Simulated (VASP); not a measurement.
The system is LaCuSn3.

```
CELL_PARAMETERS angstrom
0.00000 4.62230 0.00000
4.62230 0.00000 0.00000
2.31115 2.31115 -5.75921
ATOMIC_POSITIONS crystal
La 0.14860 0.14860 0.70280
Cu 0.51808 0.51808 0.96384
Sn 0.89842 0.39842 0.20316
Sn 0.39842 0.89842 0.20316
Sn 0.74440 0.74440 0.51120
```

| Property | Result |
| --- | --- |
| Program | VASP 6.6.1 |
| Task | relaxation of cell and atoms |
| Functional | LDA |
| Potentials or basis | VASP PAW LDA potentials, release 64 (La, Cu, Sn_d) |
| Cutoff | 600 eV |
| k mesh | 6 × 6 × 6 |
| Occupations | fermi-dirac, width 0.05 eV |
| Spin | no spin polarisation |

At the start: pressure -2.0 GPa; volume 24.61 Å³/atom.

Problem. Where does the relaxation end?

Solution. Over 29 steps the energy falls by 105.9 meV/atom and the volume is 23.71 Å³/atom (-3.7 %); space group I4mm (No. 107, to 0.1 Å) before and after.

Step by step:
```csv
step,energy change (eV),largest force (eV/Å),pressure (GPa),volume (Å³)
1,0.0000,1.6561,-2.03,123.05
2,-0.2095,0.6062,0.71,117.54
3,-0.2193,0.8003,1.68,116.08
4,-0.2814,0.6847,-0.10,118.73
5,-0.2897,0.6302,-0.92,120.16
6,-0.3254,0.3813,-0.19,118.88
7,-0.3283,0.3731,0.16,118.37
8,-0.3448,0.2995,0.19,118.40
9,-0.3772,0.1928,0.45,118.46
10,-0.3042,0.9044,1.90,118.44
11,-0.3818,0.2654,0.57,118.47
12,-0.3828,0.3643,0.81,118.47
13,-0.3926,0.3588,-0.08,120.17
14,-0.3930,0.3576,-0.27,120.54
15,-0.4070,0.3431,-0.20,120.42
16,-0.4474,0.5207,-0.01,120.00
17,-0.4379,0.9216,0.65,118.89
18,-0.4636,0.6770,0.20,119.59
19,-0.4796,0.6070,-0.07,119.78
20,-0.5029,0.3869,-0.73,120.30
21,-0.5189,0.2335,0.05,118.79
22,-0.5213,0.2115,0.51,117.98
23,-0.5261,0.1523,0.00,118.69
24,-0.5264,0.1336,-0.19,118.93
25,-0.5280,0.0737,-0.02,118.66
26,-0.5286,0.0623,0.18,118.32
27,-0.5292,0.0312,-0.06,118.70
28,-0.5292,0.0316,-0.05,118.68
29,-0.5293,0.0138,0.04,118.55
```

Final structure:
```
La Cu Sn
1.0
     0.00000    4.89545    0.00000
     4.89545    0.00000    0.00000
     2.44772    2.44772   -4.94676
La Cu Sn
1 1 3
Direct
  0.15893 0.15893 0.68214
  0.49114 0.49114 0.01771
  0.90814 0.40814 0.18373
  0.40814 0.90814 0.18373
  0.74157 0.74157 0.51685
```

The LDA cell relaxation behind this (5 atoms in its input) took 55 min on one MPI rank of Intel Xeon 6975P-C (Granite Rapids). Command: `mpirun -np 1 vasp_std > vasp.out`. The host was shared with other jobs.
